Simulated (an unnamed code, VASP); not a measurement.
## BaTiO3 in VASP and in the unnamed code

```
Ba Ti O
1.0
     4.02536    0.00000    0.00000
     0.00000    2.86527    2.78909
     0.00000   -2.86527    2.78909
Ba Ti O
1 1 3
Direct
  0.00000 0.00000 0.00000
  0.50000 0.51240 0.51240
  0.00000 0.48740 0.48740
  0.50000 0.50524 0.99184
  0.50000 0.99184 0.50524
```

Alike in both runs: task single point; functional PBEsol; k mesh 6 × 6 × 6; occupations gaussian, width 0.02 eV; no spin polarisation.

```csv
,VASP,unnamed code
version,VASP 6.6.1,unnamed code
potentials or method,"VASP PAW PBE potentials, release 64 (Ba_sv, Ti_sv, O_h), cutoff 1340 eV","plane waves, PAW"
valence electrons in the cell,40,40
```

```csv
,VASP,unnamed code,unnamed code less VASP
pressure (GPa),-2.2,-3.9,-1.68
"traceless stress, the component that is largest in VASP (GPa)",4.18,4.02,-0.165
```

VASP's potentials were made for PBE, not for PBEsol.

Neither program's run includes spin-orbit coupling.
